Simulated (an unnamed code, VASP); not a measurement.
One calculation of MgCdO, two programs

Contents of INCAR:

```
SYSTEM = MgCdO
PREC = Accurate
ENCUT = 600
EDIFF = 1E-6
ISMEAR = 0
SIGMA = 0.1
LREAL = .False.
LASPH = .True.
NELM = 100
ALGO = Normal
ISIF = 3
LWAVE = .False.
LCHARG = .False.
GGA = PE
IBRION = 2
NSW = 100
EDIFFG = -0.01
LUSENCCL = .False.
```

Contents of KPOINTS:

```
regular mesh
0
Gamma
  14 14 10
  0 0 0
```

POSCAR

```
MgCdO
1.0
    3.1690169865      0.0000000000      0.0000000000
    0.0000000000      3.4077686340      0.0000000000
    0.0000000000      0.0000000000      4.8459043995
Mg Cd O
1 1 1
Direct
    0.0000000000      0.5000000000      0.4069238509
    0.5000000000      0.0000000000      0.9597992977
    0.5000000000      0.5000000000      0.6332768514
```

Input for the unnamed code:

```yaml
crystal:
  lattice:
    - [3.1690169865, 0.0, 0.0]
    - [0.0, 3.407768634, 0.0]
    - [0.0, 0.0, 4.8459043995]
  atoms:
    - { symbol: Mg, position: [0.0, 0.5, 0.4069238509] }
    - { symbol: Cd, position: [0.5, 0.0, 0.9597992977] }
    - { symbol: O, position: [0.5, 0.5, 0.6332768514] }
basis:
  ecutwfc: 420
kpoints:
  mp_grid: { grid: [14, 14, 10] }
hamiltonian:
  xc: pbe
scf:
  occupations: { method: gaussian, width: 0.1 }
output:
  forces: true
  stress: true
  eigenvalues: true
  write_density: true
  write_potential: true
  elf: true
  volumetric_format: npy
relax:
  adjacent_minimum: "off"
  f_tol: 0.01
  max_steps: 80
  cell: { stress_tol: 0.05 }
```

Change from the starting cell: the structure that the rattled cell fell into.

Alike in both runs: task relaxation of cell and atoms; functional PBE; k mesh 14 × 14 × 10; occupations gaussian, width 0.1 eV; no spin polarisation.

```csv
,VASP,unnamed code
version,VASP 6.6.1,unnamed code
potentials or method,"VASP PAW PBE potentials, release 64 (Mg, Cd, O), cutoff 600 eV","scalar-relativistic, plane waves, PAW"
valence electrons in the cell,20,36
```

The unnamed code gave:

* gap on the k mesh at the Fermi level, each at its own relaxed structure (eV): none
* relaxed volume (Å³/atom): 17.42
* relaxed cell length with the largest relative difference (Å): 3.405

Estimate VASP's values.

gap on the k mesh at the Fermi level, each at its own relaxed structure (eV): none; relaxed volume (Å³/atom): 17.43; relaxed cell length with the largest relative difference (Å): 3.407.

A gap of «none» marks a metal or a gap that the smearing closes. VASP's potentials hold 20 valence electrons a cell and the unnamed code's 36, so a difference there can come from the potentials and not from the codes.

Run times:

- unnamed code: 80 s of wall time on 1 thread of an Intel Xeon 6975P-C (Granite Rapids), started by `dft run input.yaml --threads 1 --pin off --max-ram 2560MiB --backend cpu --events-out ev --progress --plain --runs-dir out`.

Each run was timed once on a host shared with other jobs, which can slow it. The unnamed code's time covers its whole relaxation, of 4 steps. The unnamed code was a development build.
